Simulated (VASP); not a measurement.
Runs of VASP 6.6.1 on Rh. The structure is that of space group P6_3/mmc (No. 194), or close to it. The cells are those of the table. This isn't the form of Rh at room conditions, which is fcc.

```csv
cell,k mesh,gap on the mesh (eV),pressure (GPa)
"a = 2.677, b = 2.677, c = 8.732 Å, angles 90.0, 90.0, 120.0°, 4 atoms",13 × 13 × 4,none,-0.1
"a = 2.603, b = 2.603, c = 8.492 Å, angles 90.0, 90.0, 120.0°, 4 atoms",15 × 15 × 4,none,(a)
"a = 2.565, b = 2.565, c = 8.367 Å, angles 90.0, 90.0, 120.0°, 4 atoms",15 × 15 × 4,none,51.5
"a = 2.712, b = 2.712, c = 8.847 Å, angles 90.0, 90.0, 120.0°, 4 atoms",15 × 15 × 4,none,-10.4
"a = 2.677, b = 2.677, c = 8.732 Å, angles 90.0, 90.0, 120.0°, 4 atoms",15 × 15 × 4,none,-0.1
"a = 2.640, b = 2.640, c = 8.614 Å, angles 90.0, 90.0, 120.0°, 4 atoms",15 × 15 × 4,none,13.1
```

Alike in all rows: task single point; level PBEsol; potentials or basis VASP PAW PBE potentials, release 64 (Rh_pv); no spin polarisation; cutoff (eV) 520; smearing fermi-dirac 0.1 eV.

Problem. Fill in the values left out.

Solution. (a) 30.0.

Caveats: the PAW data sets were made with another functional, which shifts forces and pressure a little; the cell stands under pressure (at least some runs); the cell stands under tension (at least some runs).

A k mesh can miss the band edges, and the runs leave out spin-orbit coupling on Rh.

A gap of «none» marks levels without a gap at the run's occupations.

Run times: 6 timed runs behind this (PBEsol single point; inputs of 4 atoms) needed 2.2 to 3.9 min of wall time each (median 2.6 min), on one MPI rank of virtual AMD Turin. Launch command: `mpirun -np 1 vasp_std > vasp.out`. The hosts were shared with other jobs, which can slow a run.
